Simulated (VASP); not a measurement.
Here is a VASP 6.6.1 calculation.

Contents of POSCAR:

```
MgO
1.0
    0.0000000000      2.1021680256      2.1021680256
    2.1021680256      0.0000000000      2.1021680256
    2.1021680256      2.1021680256      0.0000000000
Mg O
1 1
Direct
    0.0000000000      0.0000000000      0.0000000000
    0.5000000000      0.5000000000      0.5000000000
```

Contents of INCAR.step1:

```
SYSTEM = MgO
  PREC = Accurate
  ENCUT = 660
  ISMEAR = 0
  SIGMA = 0.01
  LREAL = .FALSE.
  LASPH = .TRUE.
  NELM = 120
  NBANDS = 11
  GGA = PE
  ALGO = Normal
  EDIFF = 1E-5
  LWAVE = .TRUE.
  LCHARG = .FALSE.
  GGA_COMPAT = .FALSE.
```

The input INCAR.step2:

```
SYSTEM = MgO
  PREC = Accurate
  ENCUT = 660
  EDIFF = 1E-6
  ISMEAR = 0
  SIGMA = 0.01
  LREAL = .FALSE.
  LASPH = .TRUE.
  NELM = 120
  ALGO = Normal
  ISIF = 2
  LWAVE = .FALSE.
  LCHARG = .FALSE.
  METAGGA = R2SCAN
  LMIXTAU = .TRUE.
  NBANDS = 11
  ISTART = 1
  GGA_COMPAT = .FALSE.
```

Contents of KPOINTS:

```
regular mesh
0
G
  6 6 6
  0 0 0
```

Potentials or basis: VASP PAW PBE potentials, release 64 (Mg, O).

Command:

```console
$ cat potpaw_PBE.64/Mg/POTCAR potpaw_PBE.64/O/POTCAR > POTCAR
$ cp INCAR.step1 INCAR
$ mpirun -np 1 vasp_std > vasp.out
$ cp INCAR.step2 INCAR
$ mpirun -np 1 vasp_std > vasp.out
```

**Question.** What does it give for the pressure?

**Answer.** -1.4 GPa.

**Question.** Estimate the band gap on the k mesh.

**Answer.** 5.66 eV.

Caveat: the k points lie up to 0.43 Å⁻¹ apart; the PAW data sets were made with another functional, which shifts forces and pressure a little. r2SCAN opens gaps a little over a GGA but as a rule still falls short of measured ones.

The r2SCAN single point behind this (2 atoms in its input) took 42 s on one MPI rank of Intel Xeon (Emerald Rapids). The host was shared, so the time is rough.
